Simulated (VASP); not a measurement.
# Cd3SnO (P4/mmm) in VASP: single point with PBE

Aim: the single point of Cd3SnO with PBE.

Program: VASP 6.6.1. These are calculated values, not measurements. Logs are shortened: lines on timing, memory, paths and dates and some standing lists are left out, and cuts for length are marked.

### Step 1. The cell of the first run

The structure is tetragonal, space group P4/mmm (No. 123). Conventional cell: a = 3.205 Å, b = 3.205 Å, c = 11.620 Å, α = 90.00°, β = 90.00°, γ = 90.00°. Cd (site symmetry 4mm) has 1 Sn at 2.99 Å and 8 Cd at 3.20 to 3.62 Å and 4 O at 3.75 Å within 3.9 Å. Within 4.2 Å of Cd (site symmetry 4/mmm) lie 12 Cd at 3.20 to 3.62 Å. Sn (site symmetry 4/mmm) has 4 O at 2.27 Å and 2 Cd at 2.99 Å within 3.0 Å. Within 3.0 Å of O (site symmetry 4/mmm) lie 4 Sn at 2.27 Å.

The cell was generated, and may not be a known phase.

### Step 2. Single point, PBE

INCAR reads:

```
  PREC = Accurate
  ENCUT = 600
  EDIFF = 1E-6
  ISMEAR = 0
  SIGMA = 0.15
  LREAL = F
  LASPH = T
  NELM = 120
  ALGO = Normal
  ISIF = 2
  LWAVE = F
  LCHARG = F
  GGA = PE
  NBANDS = 36
  GGA_COMPAT = F
```

KPOINTS reads:

```
regular mesh
0
Gamma
  3 3 2
```

POSCAR reads:

```
Cd3SnO
1.0
    3.2046222225      0.0000000000      0.0000000000
    0.0000000000      3.2046222225      0.0000000000
    0.0000000000      0.0000000000     11.6195387386
Cd Sn O
3 1 1
Direct
    0.0000000000      0.0000000000      0.2429985028
    0.0000000000      0.0000000000      0.7570014972
    0.5000000000      0.5000000000      0.0000000000
    0.0000000000      0.0000000000      0.5000000000
    0.5000000000      0.5000000000      0.5000000000
```

Potentials or basis: VASP PAW PBE potentials, release 64 (Cd, Sn_d, O).

Started as:

```sh
cat potpaw_PBE.64/Cd/POTCAR potpaw_PBE.64/Sn_d/POTCAR potpaw_PBE.64/O/POTCAR > POTCAR
mpirun -np 1 vasp_std > vasp.out
```

OUTCAR:

```text
PREC = Accurate
   ENCUT = 600
   EDIFF = 1E-6
   ISMEAR = 0
   LREAL = F
   LASPH = T
   NELM = 120
   ISIF = 2
   GGA = PE

 ion  position               nearest neighbor table
   1  0.000  0.000  0.243-   4 2.99   3 3.62   3 3.62   3 3.62   3 3.62
   2  0.000  0.000  0.757-   4 2.99   3 3.62   3 3.62   3 3.62   3 3.62
   3  0.500  0.500  0.000-   1 3.62   2 3.62   1 3.62   2 3.62   1 3.62   2 3.62   1 3.62   2 3.62

   4  0.000  0.000  0.500-   5 2.27   5 2.27   5 2.27   5 2.27   1 2.99   2 2.99
   5  0.500  0.500  0.500-   4 2.27   4 2.27   4 2.27   4 2.27

  LATTYP: Found a simple tetragonal cell.
 ALAT       =     3.2046222225
 C/A-ratio  =     3.6258684899

  Lattice vectors:

 A1 = (   3.2046222225,   0.0000000000,   0.0000000000)
 A2 = (   0.0000000000,   3.2046222225,   0.0000000000)
 A3 = (   0.0000000000,   0.0000000000,  11.6195387386)

Analysis of symmetry for initial positions (statically):
=====================================================================
 Subroutine PRICEL returns:
 Original cell was already a primitive cell.

 Routine SETGRP: Setting up the symmetry group for a
 simple tetragonal supercell.

 Subroutine GETGRP returns: Found 16 space group operations
 (whereof 16 operations were pure point group operations)
 out of a pool of 16 trial point group operations.

The static configuration has the point symmetry D_4h.

Analysis of symmetry for dynamics (positions and initial velocities):
=====================================================================
 Subroutine PRICEL returns:
 Original cell was already a primitive cell.

 Routine SETGRP: Setting up the symmetry group for a
 simple tetragonal supercell.

 Subroutine GETGRP returns: Found 16 space group operations
 (whereof 16 operations were pure point group operations)
 out of a pool of 16 trial point group operations.

The dynamic configuration has the point symmetry D_4h.

 Subroutine INISYM returns: Found 16 space group operations
 (whereof 16 operations are pure point group operations),
 and found     1 'primitive' translations

----------------------------------------------------------------------------------------

                                     Primitive cell

  volume of cell :     119.3281

  direct lattice vectors                    reciprocal lattice vectors
     3.204622222  0.000000000  0.000000000     0.312049262  0.000000000  0.000000000
     0.000000000  3.204622222  0.000000000     0.000000000  0.312049262  0.000000000
     0.000000000  0.000000000 11.619538739     0.000000000  0.000000000  0.086061936

  length of vectors
     3.204622222  3.204622222 11.619538739     0.312049262  0.312049262  0.086061936

  position of ions in fractional coordinates (direct lattice)
     0.000000000  0.000000000  0.242998503
     0.000000000  0.000000000  0.757001497
     0.500000000  0.500000000  0.000000000
     0.000000000  0.000000000  0.500000000
     0.500000000  0.500000000  0.500000000

  ion indices of the primitive-cell ions
   primitive index   ion index
                 1           1
                 2           2
                 3           3
                 4           4
                 5           5

----------------------------------------------------------------------------------------

 KPOINTS: regular mesh

Automatic generation of k-mesh.
 Grid dimensions read from file:
 generate k-points for:    3    3    2

 Generating k-lattice:

  Cartesian coordinates                     Fractional coordinates (reciprocal lattice)
     0.104016421  0.000000000  0.000000000     0.333333333  0.000000000  0.000000000
     0.000000000  0.104016421  0.000000000     0.000000000  0.333333333  0.000000000
     0.000000000  0.000000000  0.043030968     0.000000000  0.000000000  0.500000000

  Length of vectors
     0.104016421  0.104016421  0.043030968

  Shift w.r.t. Gamma in fractional coordinates (k-lattice)
     0.000000000  0.000000000  0.000000000

 Subroutine IBZKPT returns following result:
 ===========================================

 Found      6 irreducible k-points:

 Following reciprocal coordinates:
            Coordinates               Weight
  0.000000  0.000000  0.000000      1.000000
  0.333333  0.000000  0.000000      4.000000
  0.333333  0.333333  0.000000      4.000000
  0.000000  0.000000  0.500000      1.000000
  0.333333  0.000000  0.500000      4.000000
  0.333333  0.333333  0.500000      4.000000
   k-points           NKPTS =      6   k-points in BZ     NKDIM =      6   number of bands    NBANDS=     36
   number of dos      NEDOS =    301   number of ions     NIONS =      5
   total plane-waves  NPLWV =  75264
   dimension x,y,z NGX =    28 NGY =   28 NGZ =   96
   dimension x,y,z NGXF=    56 NGYF=   56 NGZF=  192
   ions per type =               3   1   1
   NGX,Y,Z   is equivalent  to a cutoff of  14.53, 14.53, 13.74 a.u.
   NGXF,Y,Z  is equivalent  to a cutoff of  29.05, 29.05, 27.47 a.u.
 SYSTEM =  unknown system
   PREC   = accura    normal or accurate (medium, high low for compatibility)
   ISTART =      0    job   : 0-new  1-cont  2-samecut
   ICHARG =      2    charge: 1-file 2-atom 10-const
   ISPIN  =      1    spin polarized calculation?
   LNONCOLLINEAR =      F non collinear calculations
   LSORBIT =      F    spin-orbit coupling
   LASPH  =      T    aspherical Exc in radial PAW
   ENCUT  =  600.0 eV  44.10 Ry    6.64 a.u.   6.40  6.40 23.21*2*pi/ulx,y,z
   NELM   =    120;   NELMIN=  2; NELMDL= -5     # of ELM steps
   EDIFF  = 0.1E-05   stopping-criterion for ELM
   LREAL  =      F    real-space projection
   EDIFFG = 0.1E-04   stopping-criterion for IOM
   NSW    =      0    number of steps for IOM
   IBRION =     -1    ionic relax: 0-MD 1-quasi-New 2-CG
   NFREE  =      0    steps in history (QN), initial steepest desc. (CG)
   ISIF   =      2    stress and relaxation
   ISYM   =      2    0-nonsym 1-usesym 2-fastsym
   POTIM  = 0.5000    time-step for ionic-motion
   TEBEG  =    0.0;   TEEND  =   0.0 temperature during run
   PSTRESS=    0.0 pullay stress
   NELECT =      56.0000    total number of electrons
   NUPDOWN=      -1.0000    fix difference up-down
   EMIN   =  10.00;   EMAX   =-10.00  energy-range for DOS
   EFERMI =   0.00;   METHOD = LEGACY
   ISMEAR =     0;   SIGMA  =   0.15  broadening in eV -4-tet -1-fermi 0-gaus
   EFERMI_NEDOS =   21; number of points for ismear=-14 and -15
   IALGO  =     38    algorithm
   IMIX   =      4    mixing-type and parameters
     AMIX     =   0.40;   BMIX     =  1.00
     AMIX_MAG =   1.60;   BMIX_MAG =  1.00
  volume/ion in A,a.u.               =      23.87       161.05
  Fermi-wavevector in a.u.,A,eV,Ry     =   1.272204  2.404116 22.021060  1.618502
  Thomas-Fermi vector in A             =   2.405095
   LORBIT       =      0    0 simple, 1 ext, 2 COOP (PROOUT), +10 PAW based schemes
   GGA     = PE    functional components
   LHFCALC =     F    Hartree Fock is set to
   AEXX    =    0.0000 exact exchange contribution
   IVDW    =     0    specifies the selected vdW correction
   LEPSILON=     F    determine dielectric tensor
   LRPA    =     F    only Hartree local field effects (RPA)
 non-spin polarized calculation
 Gauss-broadening in eV      SIGMA  =   0.15
  energy-cutoff  :      600.00
  volume of cell :      119.33
 maximum number of plane-waves:      3991
 NGX is ok and might be reduce to    28

 number of electron      55.9999992 magnetization

 Free energy of the ion-electron system (eV)
  ---------------------------------------------------
  ext. energy  EPLUGINS =         0.00000000
  ---------------------------------------------------
  free energy    TOTEN  =       -12.36993492 eV

  energy without entropy =      -12.34398127  energy(sigma->0) =      -12.35695809

 E-fermi :   3.0850     XC(G=0):  -9.8400

 val. band max:        3.0428501592   @ k =   0.3333   0.0000   0.0000
 cond. band min:       3.2220127347   @ k =   0.3333   0.3333   0.0000
 fundamental gap:      0.1791625754
 Fermi energy:         3.0850240161

 k-point     1 :       0.0000    0.0000    0.0000
  band No.  band energies     occupation
      1     -18.5524      2.00000
      2     -18.3661      2.00000
      3     -18.1294      2.00000
      4     -18.1294      2.00000
      5     -18.0879      2.00000
      6     -15.4528      2.00000
[... 28 lines left out ...]
     35      12.0955      0.00000
     36      12.0955      0.00000

 k-point     2 :       0.3333    0.0000    0.0000
  band No.  band energies     occupation
      1     -18.3657      2.00000
      2     -18.1943      2.00000
      3     -18.1926      2.00000
      4     -18.1861      2.00000
      5     -18.1238      2.00000
      6     -15.2954      2.00000
[... 28 lines left out ...]
     35       8.6615      0.00000
     36      10.7446      0.00000

 k-point     3 :       0.3333    0.3333    0.0000
  band No.  band energies     occupation
      1     -18.6072      2.00000
      2     -18.1854      2.00000
      3     -18.1818      2.00000
      4     -18.1814      2.00000
      5     -18.1087      2.00000
      6     -14.4948      2.00000
[... 28 lines left out ...]
     35       7.7404      0.00000
     36       8.4332      0.00000

 k-point     4 :       0.0000    0.0000    0.5000
  band No.  band energies     occupation
      1     -18.5524      2.00000
      2     -18.3661      2.00000
      3     -18.1294      2.00000
      4     -18.1294      2.00000
      5     -18.0879      2.00000
      6     -15.4528      2.00000
[... 28 lines left out ...]
     35      11.3830      0.00000
     36      11.5810      0.00000

 k-point     5 :       0.3333    0.0000    0.5000
  band No.  band energies     occupation
      1     -18.3657      2.00000
      2     -18.1943      2.00000
      3     -18.1926      2.00000
      4     -18.1861      2.00000
      5     -18.1239      2.00000
      6     -15.2954      2.00000
[... 28 lines left out ...]
     35      10.4553      0.00000
     36      10.7534      0.00000

 k-point     6 :       0.3333    0.3333    0.5000
  band No.  band energies     occupation
      1     -18.6072      2.00000
      2     -18.1854      2.00000
      3     -18.1818      2.00000
      4     -18.1814      2.00000
      5     -18.1087      2.00000
      6     -14.4948      2.00000
[... 28 lines left out ...]
     35       7.3760      0.00000
     36       8.7789      0.00000

------------------------ aborting loop because EDIFF is reached ----------------------------------------

  FORCE on cell =-STRESS in cart. coord.  units (eV):
  Direction    XX          YY          ZZ          XY          YZ          ZX
  --------------------------------------------------------------------------------------
  -------------------------------------------------------------------------------------
  Total        0.0472343      0.0472343      0.4788284      0.0000000      0.0000000      0.0000000
  in kB        0.6341986      0.6341986      6.4290658      0.0000000      0.0000000      0.0000000
  external PRESSURE =       2.5658210 kB  Pullay stress =       0.0000000 kB

 VOLUME and BASIS-vectors are now :
 -----------------------------------------------------------------------------
  energy-cutoff  :      600.00
  volume of cell :      119.33
      direct lattice vectors                 reciprocal lattice vectors
     3.204622222  0.000000000  0.000000000     0.312049262  0.000000000  0.000000000
     0.000000000  3.204622222  0.000000000     0.000000000  0.312049262  0.000000000
     0.000000000  0.000000000 11.619538739     0.000000000  0.000000000  0.086061936

 POSITION                                       TOTAL-FORCE (eV/Angst)
 -----------------------------------------------------------------------------------
      0.00000      0.00000      2.82353         0.000000      0.000000     -0.007466
      0.00000      0.00000      8.79601        -0.000000      0.000000      0.007466
      1.60231      1.60231      0.00000        -0.000000      0.000000      0.000000
      0.00000      0.00000      5.80977        -0.000000      0.000000      0.000000
      1.60231      1.60231      5.80977        -0.000000      0.000000      0.000000
 -----------------------------------------------------------------------------------
    total drift:                               -0.000000      0.000000      0.000000

  FREE ENERGIE OF THE ION-ELECTRON SYSTEM (eV)
  ---------------------------------------------------
  free  energy   TOTEN  =       -12.3699349186 eV

  energy  without entropy=      -12.3439812708  energy(sigma->0) =      -12.35695809
```

Wall time 52 s (1 thread of Intel Xeon 8481C, shared host); peak memory 0.26 GiB.

Results:

```yaml
Free_energy: -12.3699 eV
Pressure: 0.3 GPa
Largest_force: 0.007 eV/Å
Band_gap_on_the_k_mesh: zero (bands 28 and 29 overlap by 0.51 eV)
```

Forces on the atoms (eV/Å):
```
Cd   0.000  0.000 -0.007
Cd   0.000  0.000  0.007
Cd   0.000  0.000  0.000
Sn   0.000  0.000  0.000
O    0.000  0.000  0.000
```

Caveat: the k points lie up to 0.65 Å⁻¹ apart, too coarse for converged energies and pressures of a metal; semilocal functionals underestimate gaps, and a narrow one can read as zero; spin-orbit coupling is left out, which moves the levels of the heavy elements.

The gap in the log of VASP goes by the Fermi energy; the results here count the filled bands.